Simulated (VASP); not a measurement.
# BeZn14O16 (a cell with a defect) in VASP: further runs

Runs on BeZn14O16 (a cell with a defect). Level: PBE. Tasks: single point, relaxation of the atoms.

Program: VASP 6.6.1. These are calculated values, not measurements. Logs are shortened: lines on timing, memory, paths and dates and some standing lists are left out, and cuts for length are marked.

## (1) The cell of the first run

The cell holds a defect, 31 atoms: a = 6.560 Å, b = 6.560 Å, c = 10.588 Å, α = 90.00°, β = 90.00°, γ = 120.00°.

## (2) Single point, PBE

INCAR reads:

```
SYSTEM = BeZn14O16
  PREC = Accurate
  ENCUT = 520
  EDIFF = 1E-6
  ISMEAR = -1
  SIGMA = 0.01
  LREAL = Auto
  LASPH = .True.
  NELM = 120
  ALGO = Normal
  ISIF = 2
  LWAVE = .False.
  LCHARG = .True.
  GGA = PE
  LELF = .True.
  LVHAR = .True.
  NELECT = 268.0
  NBANDS = 154
  GGA_COMPAT = .False.
```

KPOINTS reads:

```
Automatic mesh
0
Gamma
  1 1 1
  0 0 0
```

POSCAR reads:

```
BeZn14O16
1.0
    6.5598299800      0.0000000000      0.0000000000
   -3.2799149900      5.6809794100      0.0000000000
    0.0000000000      0.0000000000     10.5880969600
Be Zn O
1 14 16
Direct
    0.6721525708      0.3364134706      0.4614938849
    0.1747278762      0.3254618379      0.0165978835
    0.3391186723      0.1699192921      0.7398124545
    0.1832924656      0.3386079866      0.4924948288
    0.3240888093      0.6624026824      0.2444115321
    0.1747142308      0.8499377751      0.0165916501
    0.3364546011      0.6685959807      0.7533783484
    0.1833096970      0.8454007053      0.4924818898
    0.8281645025      0.1819474998      0.2383893923
    0.6728099670      0.3367398228     -0.0257819702
    0.8459838520      0.1635869333      0.7551067043
    0.8281337558      0.6468861678      0.2383930757
    0.6682312511      0.8344601622      0.0099037627
    0.8459674434      0.6830822152      0.7551065154
    0.6738415727      0.8372598555      0.4897178426
    0.4011350306      0.2009331345      0.4968173242
    0.1611737896      0.3352860242      0.1981975617
    0.3200195731      0.1603480552      0.9319978876
    0.1674114855      0.3387069132      0.6809062126
    0.3400839467      0.6703889814      0.4356812199
    0.1611443320      0.8265624043      0.1981916116
    0.3375788683      0.6691353243      0.9395165191
    0.1673947866      0.8294136732      0.6808967681
    0.8146958371      0.1931834145      0.4385299849
    0.6868223863      0.3437491776      0.1573903230
    0.8488732217      0.1556647078      0.9421582592
    0.6799703261      0.3403245920      0.7618233031
    0.8147212439      0.6221986994      0.4385290404
    0.6672061827      0.8339509190      0.1996127357
    0.8488573073      0.6938815855      0.9421576925
    0.6734868288      0.8370924548      0.6771928919
```

Potentials or basis: VASP PAW PBE potentials, release 64 (Be, Zn, O).

Command:

```sh
$ cat potpaw_PBE.64/Be/POTCAR potpaw_PBE.64/Zn/POTCAR potpaw_PBE.64/O/POTCAR > POTCAR
$ mpirun -np 1 vasp_gam > vasp.out
```

OUTCAR:

```text
SYSTEM = BeZn14O16
   PREC = Accurate
   ENCUT = 520
   EDIFF = 1E-6
   ISMEAR = -1
   LREAL = Auto
   LASPH = .True.
   NELM = 120
   ISIF = 2
   GGA = PE
   NELECT = 268.0

 ion  position               nearest neighbor table
   1  0.672  0.336  0.461-  16 1.58  24 1.64  28 1.64
   2  0.175  0.325  0.017-  17 1.93  18 1.98  26 2.01  22 2.12
   3  0.339  0.170  0.740-  27 1.95  19 2.03  23 2.03  18 2.04
   4  0.183  0.339  0.492-  20 1.98  19 2.00  16 2.04  24 2.19
   5  0.324  0.662  0.244-  21 1.92  17 1.92  29 2.01  20 2.03
   6  0.175  0.850  0.017-  21 1.93  18 1.98  30 2.01  22 2.12
   7  0.336  0.669  0.753-  22 1.97  23 2.03  19 2.03  31 2.08
   8  0.183  0.845  0.492-  20 1.98  23 2.00  16 2.04  28 2.19
   9  0.828  0.182  0.238-  25 1.93  17 1.94  29 2.02  24 2.12
  10  0.673  0.337  0.974-  25 1.94  18 2.05  26 2.06  30 2.06  27 2.25  11 3.04  14 3.04
  11  0.846  0.164  0.755-  27 1.95  26 1.98  19 1.99  31 2.03  10 3.04
  12  0.828  0.647  0.238-  25 1.93  21 1.94  29 2.02  28 2.12
  13  0.668  0.834  0.010-  30 1.97  26 1.97  29 2.01  22 2.02
  14  0.846  0.683  0.755-  27 1.95  30 1.98  23 1.99  31 2.03  10 3.04
  15  0.674  0.837  0.490-  20 1.98  31 1.99  24 2.11  28 2.11
  16  0.401  0.201  0.497-   1 1.58   4 2.04   8 2.04
  17  0.161  0.335  0.198-   5 1.92   2 1.93   9 1.94
  18  0.320  0.160  0.932-   6 1.98   2 1.98   3 2.04  10 2.05
  19  0.167  0.339  0.681-  11 1.99   4 2.00   7 2.03   3 2.03
  20  0.340  0.670  0.436-   8 1.98   4 1.98  15 1.98   5 2.03
  21  0.161  0.827  0.198-   5 1.92   6 1.93  12 1.94
  22  0.338  0.669  0.940-   7 1.97  13 2.02   6 2.12   2 2.12
  23  0.167  0.829  0.681-  14 1.99   8 2.00   7 2.03   3 2.03
  24  0.815  0.193  0.439-   1 1.64  15 2.11   9 2.12   4 2.19
  25  0.687  0.344  0.157-  12 1.93   9 1.93  10 1.94
  26  0.849  0.156  0.942-  13 1.97  11 1.98   2 2.01  10 2.06
  27  0.680  0.340  0.762-  11 1.95  14 1.95   3 1.95  10 2.25
  28  0.815  0.622  0.439-   1 1.64  15 2.11  12 2.12   8 2.19
  29  0.667  0.834  0.200-   5 2.01  13 2.01  12 2.02   9 2.02
  30  0.849  0.694  0.942-  13 1.97  14 1.98   6 2.01  10 2.06
  31  0.673  0.837  0.677-  15 1.99  14 2.03  11 2.03   7 2.08

  LATTYP: Found a hexagonal cell.
 ALAT       =     6.5598299800
 C/A-ratio  =     1.6140810040

  Lattice vectors:

 A1 = (   6.5598299800,   0.0000000000,   0.0000000000)
 A2 = (  -3.2799149900,   5.6809794100,   0.0000000000)
 A3 = (   0.0000000000,   0.0000000000,  10.5880969600)

Analysis of symmetry for initial positions (statically):
=====================================================================
 Subroutine PRICEL returns:
 Original cell was already a primitive cell.

 Routine SETGRP: Setting up the symmetry group for a
 hexagonal supercell.

 Subroutine GETGRP returns: Found  1 space group operations
[... 161 lines left out ...]
   PSTRESS=    0.0 pullay stress
   NELECT =     268.0000    total number of electrons
   NUPDOWN=      -1.0000    fix difference up-down
   EMIN   =  10.00;   EMAX   =-10.00  energy-range for DOS
   EFERMI =   0.00;   METHOD = LEGACY
   ISMEAR =    -1;   SIGMA  =   0.01  broadening in eV -4-tet -1-fermi 0-gaus
   EFERMI_NEDOS =   21; number of points for ismear=-14 and -15
   IALGO  =     38    algorithm
   IMIX   =      4    mixing-type and parameters
     AMIX     =   0.40;   BMIX     =  1.00
     AMIX_MAG =   1.60;   BMIX_MAG =  1.00
  volume/ion in A,a.u.               =      12.73        85.90
  Fermi-wavevector in a.u.,A,eV,Ry     =   1.439048  2.719406 28.175738  2.070858
  Thomas-Fermi vector in A             =   2.557947
   LORBIT       =      0    0 simple, 1 ext, 2 COOP (PROOUT), +10 PAW based schemes
   GGA     = PE    functional components
   LHFCALC =     F    Hartree Fock is set to
   AEXX    =    0.0000 exact exchange contribution
   IVDW    =     0    specifies the selected vdW correction
   LEPSILON=     F    determine dielectric tensor
   LRPA    =     F    only Hartree local field effects (RPA)
 non-spin polarized calculation
  energy-cutoff  :      520.00
  volume of cell :      394.58
 maximum number of plane-waves:      5306
 NGX is ok and might be reduce to    50
   NGX = 25   NGY = 25   NGZ = 39

 number of electron     268.0000030 magnetization

 Free energy of the ion-electron system (eV)
  ---------------------------------------------------
  ext. energy  EPLUGINS =         0.00000000
  ---------------------------------------------------
  free energy    TOTEN  =      -134.04866944 eV

  energy without entropy =     -134.04850923  energy(sigma->0) =     -134.04858934

 E-fermi :   1.4717     XC(G=0): -10.3652

 val. band max:        1.3948728535   @ k =   0.0000   0.0000   0.0000
 cond. band min:       1.5485018025   @ k =   0.0000   0.0000   0.0000
 fundamental gap:      0.1536289490
 Fermi energy:         1.4716902974

 k-point     1 :       0.0000    0.0000    0.0000
  band No.  band energies     occupation
      1     -17.1668      2.00000
      2     -16.8527      2.00000
      3     -16.6470      2.00000
      4     -16.5866      2.00000
      5     -16.5606      2.00000
      6     -16.5569      2.00000
[... 138 lines left out ...]
    145       6.6580      0.00000
    146       6.8598      0.00000
 [bands above 146 left out]

------------------------ aborting loop because EDIFF is reached ----------------------------------------

  FORCE on cell =-STRESS in cart. coord.  units (eV):
  Direction    XX          YY          ZZ          XY          YZ          ZX
  --------------------------------------------------------------------------------------
  -------------------------------------------------------------------------------------
  Total       15.0903975     15.0434774      7.0632745      0.0386091     -0.5400152     -0.9375683
  in kB       61.2741865     61.0836685     28.6802517      0.1567714     -2.1927184     -3.8069729
  external PRESSURE =      50.3460355 kB  Pullay stress =       0.0000000 kB

 VOLUME and BASIS-vectors are now :
 -----------------------------------------------------------------------------
  energy-cutoff  :      520.00
  volume of cell :      394.58
      direct lattice vectors                 reciprocal lattice vectors
     6.559829980  0.000000000  0.000000000     0.152442975  0.088012993  0.000000000
    -3.279914990  5.680979410  0.000000000     0.000000000  0.176025986  0.000000000
     0.000000000  0.000000000 10.588096960     0.000000000  0.000000000  0.094445678

 POSITION                                       TOTAL-FORCE (eV/Angst)
 -----------------------------------------------------------------------------------
      3.30580      1.91116      4.88634        -0.007099     -0.003454      0.002358
      0.07870      1.84894      0.17574         0.003833      0.013611     -0.014591
      1.66724      0.96531      7.83321        -0.020245     -0.012118     -0.022382
      0.09176      1.92362      5.21458        -0.019819     -0.026165     -0.032791
     -0.04666      3.76310      2.58785         0.021478      0.011729      0.016946
     -1.64163      4.82848      0.17567         0.014120     -0.003753     -0.014128
[... 23 lines left out ...]
      3.29249      3.94193      9.97566         0.006989     -0.004187      0.006669
      1.67237      4.75550      7.17018        -0.008804     -0.003745      0.006595
 -----------------------------------------------------------------------------------
    total drift:                               -0.014100     -0.007367     -0.006008

  FREE ENERGIE OF THE ION-ELECTRON SYSTEM (eV)
  ---------------------------------------------------
  free  energy   TOTEN  =      -134.0486694445 eV

  energy  without entropy=     -134.0485092335  energy(sigma->0) =     -134.04858934
```

OSZICAR:

```text
N       E                     dE             d eps       ncg     rms          rms(c)
DAV:   1     0.494440237340E+04    0.49444E+04   -0.13042E+05   308   0.278E+03
DAV:   2     0.113727056570E+04   -0.38071E+04   -0.36705E+04   308   0.807E+02
DAV:   3     0.290341131625E+01   -0.11344E+04   -0.10519E+04   326   0.320E+02
[... 13 lines left out ...]
DAV:  17    -0.134048682606E+03   -0.89445E-05   -0.17607E-04   488   0.150E-01    0.329E-02
DAV:  18    -0.134048676497E+03    0.61090E-05   -0.11330E-04   392   0.840E-02    0.216E-02
DAV:  19    -0.134048672709E+03    0.37881E-05   -0.25520E-05   424   0.224E-02    0.132E-02
DAV:  20    -0.134048669745E+03    0.29638E-05   -0.83890E-06   336   0.321E-02    0.678E-03
DAV:  21    -0.134048669444E+03    0.30064E-06   -0.82347E-06   360   0.195E-02
   1 F= -.13404867E+03 E0= -.13404859E+03  d E =-.160211E-03
```

stdout:

```text
POSCAR found type information on POSCAR BeZnO
 POSCAR found :  3 types and      31 ions
 scaLAPACK will be used
 LDA part: xc-table for (Slater+PW92), standard interpolation
 POSCAR, INCAR and KPOINTS ok, starting setup
 FFT: planning ... GRIDC
 FFT: planning ... GRID_SOFT
 FFT: planning ... GRID
 WAVECAR not read
 entering main loop
 the old and the new charge density differ
 old charge density:   266.00000 new  268.00000
    0.406E+01
```

It took 2.4 min on 1 thread of AMD EPYC 7R43 (Zen 3), shared host; peak memory 0.41 GiB.

What came out:

- Free energy: -134.0487 eV
- Largest force: 0.082 eV/Å

Forces on the atoms (eV/Å):
```
Be  -0.007 -0.003  0.002
Zn   0.004  0.014 -0.015
Zn  -0.020 -0.012 -0.022
Zn  -0.020 -0.026 -0.033
Zn   0.021  0.012  0.017
Zn   0.014 -0.004 -0.014
Zn   0.012  0.007 -0.010
Zn  -0.033 -0.004 -0.032
Zn   0.003 -0.030  0.035
Zn  -0.007 -0.004 -0.029
Zn   0.025 -0.020 -0.020
Zn  -0.025  0.017  0.034
Zn  -0.011 -0.007  0.015
Zn  -0.004  0.030 -0.021
Zn   0.028  0.016 -0.028
O    0.032  0.017  0.002
O    0.057 -0.040  0.043
O    0.009  0.004 -0.019
O   -0.008 -0.002  0.003
O    0.001  0.001 -0.028
O   -0.007  0.069  0.044
O   -0.014 -0.010  0.021
O   -0.005 -0.004  0.002
O    0.004  0.005  0.009
O   -0.058 -0.034 -0.002
O    0.001  0.009  0.007
O   -0.002  0.001 -0.010
O    0.006  0.002  0.008
O    0.004  0.003  0.025
O    0.007 -0.004  0.007
O   -0.009 -0.004  0.007
```

Caveat: the k points lie up to 1.11 Å⁻¹ apart; the cell carries a net charge on a neutralising background, which shifts energy and pressure; the cell is charged against a uniform background, so pressure and absolute levels hang on convention.

## (3) Relaxation of the atoms, PBE

INCAR reads:

```
PREC = Accurate
ENCUT = 520
EDIFF = 1E-7
ISMEAR = -1
SIGMA = 0.01
LREAL = Auto
LASPH = True
NELM = 120
ALGO = Normal
ISIF = 2
LWAVE = False
LCHARG = False
GGA = PE
IBRION = 2
NSW = 90
EDIFFG = -0.02
NELECT = 268.0
GGA_COMPAT = False
NELMIN = 4
```

KPOINTS reads:

```
Automatic mesh
0
Gamma
  1 1 1
```

POSCAR reads:

```
BeZn14O16
1.0
    6.5598299800      0.0000000000      0.0000000000
   -3.2799149900      5.6809794100      0.0000000000
    0.0000000000      0.0000000000     10.5880969600
Be Zn O
1 14 16
Direct
    0.3333333300      0.1666666700      0.2503066000
    0.1666666700      0.3333333300      0.0003066000
    0.3333333300      0.1666666700      0.7503066000
    0.1666666700      0.3333333300      0.5003066000
    0.3333333300      0.6666666700      0.2503066000
    0.1666666700      0.8333333300      0.0003066000
    0.3333333300      0.6666666700      0.7503066000
    0.1666666700      0.8333333300      0.5003066000
    0.8333333300      0.1666666700      0.2503066000
    0.6666666700      0.3333333300      0.0003066000
    0.8333333300      0.1666666700      0.7503066000
    0.8333333300      0.6666666700      0.2503066000
    0.6666666700      0.8333333300      0.0003066000
    0.8333333300      0.6666666700      0.7503066000
    0.6666666700      0.8333333300      0.5003066000
    0.3333333300      0.1666666700      0.4398484000
    0.1666666700      0.3333333300      0.1898484000
    0.3333333300      0.1666666700      0.9398484000
    0.1666666700      0.3333333300      0.6898484000
    0.3333333300      0.6666666700      0.4398484000
    0.1666666700      0.8333333300      0.1898484000
    0.3333333300      0.6666666700      0.9398484000
    0.1666666700      0.8333333300      0.6898484000
    0.8333333300      0.1666666700      0.4398484000
    0.6666666700      0.3333333300      0.1898484000
    0.8333333300      0.1666666700      0.9398484000
    0.6666666700      0.3333333300      0.6898484000
    0.8333333300      0.6666666700      0.4398484000
    0.6666666700      0.8333333300      0.1898484000
    0.8333333300      0.6666666700      0.9398484000
    0.6666666700      0.8333333300      0.6898484000
```

Potentials or basis: VASP PAW PBE potentials, release 64 (Be, Zn, O).

Command:

```sh
$ cat potpaw_PBE.64/Be/POTCAR potpaw_PBE.64/Zn/POTCAR potpaw_PBE.64/O/POTCAR > POTCAR
$ mpirun -np 1 vasp_gam > vasp.out
```

It took 49 min on 1 thread of AMD EPYC 7R43 (Zen 3), shared host; peak memory 0.47 GiB.

Results (log left out):

* Free energy: -134.3710 eV
* Energy gained by relaxing: 84.0 meV/atom
* Ionic steps: 32
* Largest force after relaxing: 0.012 eV/Å

Forces in eV/Å, atoms in the order of the input:
```
Be  -0.010 -0.006  0.004
Zn   0.003  0.002  0.001
Zn   0.002  0.001  0.008
Zn   0.002 -0.006  0.001
Zn  -0.002 -0.001  0.007
Zn   0.004  0.002  0.001
Zn  -0.003 -0.002  0.000
Zn  -0.005  0.005  0.001
Zn   0.000 -0.003  0.002
Zn   0.003  0.002 -0.006
Zn   0.002  0.000  0.008
Zn  -0.002  0.002  0.002
Zn  -0.005 -0.003 -0.004
Zn   0.001  0.002  0.008
Zn  -0.004 -0.002  0.009
O    0.001  0.000 -0.007
O    0.003 -0.005 -0.007
O    0.004  0.002 -0.003
O    0.003  0.001 -0.002
O   -0.001 -0.001 -0.003
O   -0.003  0.005 -0.007
O    0.004  0.002 -0.005
O    0.002  0.003 -0.002
O   -0.002  0.000 -0.003
O    0.007  0.004  0.008
O    0.004 -0.003 -0.001
O    0.006  0.003 -0.003
O   -0.001 -0.002 -0.003
O   -0.007 -0.004 -0.004
O    0.000  0.005 -0.001
O   -0.003 -0.002 -0.003
```

Step by step:
```
step  energy change (eV)  largest force (eV/Å)  pressure (GPa)
   1              0.0000                2.7465            4.39
   2             -1.3632                2.5104            4.00
   3             -1.7425                1.6169            4.55
   4             -2.0485                1.6023            4.52
   5             -2.0543                1.2821            4.49
   6             -2.2226                0.6110            4.13
   7             -2.2237                0.6882            4.11
   8             -2.2903                0.4551            4.22
   9             -2.3054                0.4454            4.32
  10             -2.3589                0.4019            4.45
  11             -2.3700                0.3789            4.55
  12             -2.4171                0.3943            4.53
  13             -2.4443                0.3799            4.46
  14             -2.4721                0.3171            4.43
  15             -2.5034                0.2813            4.34
  16             -2.5368                0.2319            4.40
  17             -2.5477                0.2222            4.48
  18             -2.5653                0.1754            4.51
  19             -2.5708                0.3564            4.54
  20             -2.5834                0.1248            4.52
  21             -2.5881                0.2446            4.50
  22             -2.5967                0.1022            4.53
  23             -2.5979                0.0939            4.55
  24             -2.6005                0.0623            4.54
  25             -2.6020                0.0806            4.54
  26             -2.6033                0.0367            4.52
  27             -2.6033                0.0370            4.52
  28             -2.6038                0.0302            4.53
  29             -2.6038                0.0466            4.53
  30             -2.6040                0.0292            4.52
  31             -2.6040                0.0250            4.52
  32             -2.6042                0.0123            4.53
```

Final structure:
```
CELL_PARAMETERS angstrom
6.55983 0.00000 0.00000
-3.27991 5.68098 0.00000
0.00000 0.00000 10.58810
ATOMIC_POSITIONS crystal
Be 0.31764 0.15882 0.24712
Zn 0.17059 0.33310 0.01156
Zn 0.33422 0.16711 0.74854
Zn 0.17391 0.32288 0.48105
Zn 0.32846 0.66423 0.25403
Zn 0.17059 0.83749 0.01156
Zn 0.33519 0.66760 0.74332
Zn 0.17391 0.85103 0.48105
Zn 0.80922 0.16519 0.25941
Zn 0.66067 0.33034 0.98552
Zn 0.84810 0.17088 0.75107
Zn 0.80922 0.64403 0.25941
Zn 0.66651 0.83326 0.00423
Zn 0.84810 0.67722 0.75107
Zn 0.68284 0.84142 0.49591
O 0.30809 0.15405 0.39375
O 0.18043 0.32078 0.19736
O 0.31477 0.15739 0.93861
O 0.17448 0.33345 0.67662
O 0.34096 0.67048 0.44146
O 0.18043 0.85964 0.19736
O 0.33120 0.66560 0.93436
O 0.17448 0.84103 0.67662
O 0.83984 0.16609 0.43900
O 0.62307 0.31154 0.18322
O 0.84379 0.16379 0.94718
O 0.67482 0.33741 0.76661
O 0.83984 0.67375 0.43900
O 0.65949 0.82975 0.19005
O 0.84379 0.68000 0.94718
O 0.67467 0.83734 0.68892
```

Levels at points of the mesh, in eV from the Fermi level:
```tsv
k point	band 130	band 131	band 132	band 133	band 134	band 135	band 136	band 137	band 138	band 139
(0.00, 0.00, 0.00)	-0.93	-0.91	-0.87	-0.25	-0.15	0.15	2.44	2.95	4.26	4.45
```

Caveat: the k points lie up to 1.11 Å⁻¹ apart; the cell carries a net charge on a neutralising background, which shifts energy and pressure; the cell is charged against a uniform background, so pressure and absolute levels hang on convention.
